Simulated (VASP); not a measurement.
# Pt: single point with HSE06

Pt:

```
Pt
1.0
     0.00000    1.96090    1.96090
     1.96090    0.00000    1.96090
     1.96090    1.96090    0.00000
Pt
1
Cartesian
  0.0000 0.0000 0.0000
```

- Program: VASP 6.6.1
- Task: single point
- Functional: HSE06
- Potentials or basis: VASP PAW PBE potentials, release 64 (Pt_sv_GW)
- Cutoff: 430 eV
- k mesh: 5 × 5 × 5
- Occupations: fermi-dirac, width 0.05 eV
- Spin: non-collinear spin, zero start, spin-orbit coupling
- Starting moments: [[0.0, 0.0, 0.0]] μB
- Dipole correction: no
- Grid for exact exchange (PRECFOCK): Normal
- Further INCAR settings: ALGO = Normal; EDIFF = 1e-06; NBANDS = 29
- Share of exact exchange: 0.25
- Screening parameter: 0.2079 1/Å

The pressure is 6.4 GPa and the net moment is 0.00 μB per cell.

Moments on the atoms (μB; x, y, z):
```
Pt  0.00 0.00 0.00
```

Wall time 15 min on 1 thread of AMD EPYC 9R45 96-Core Processor (Zen 5) (shared host), peak memory 0.24 GiB.

Caveat: the k points lie up to 0.55 Å⁻¹ apart; the PAW data sets were made with another functional, which shifts forces and pressure a little.
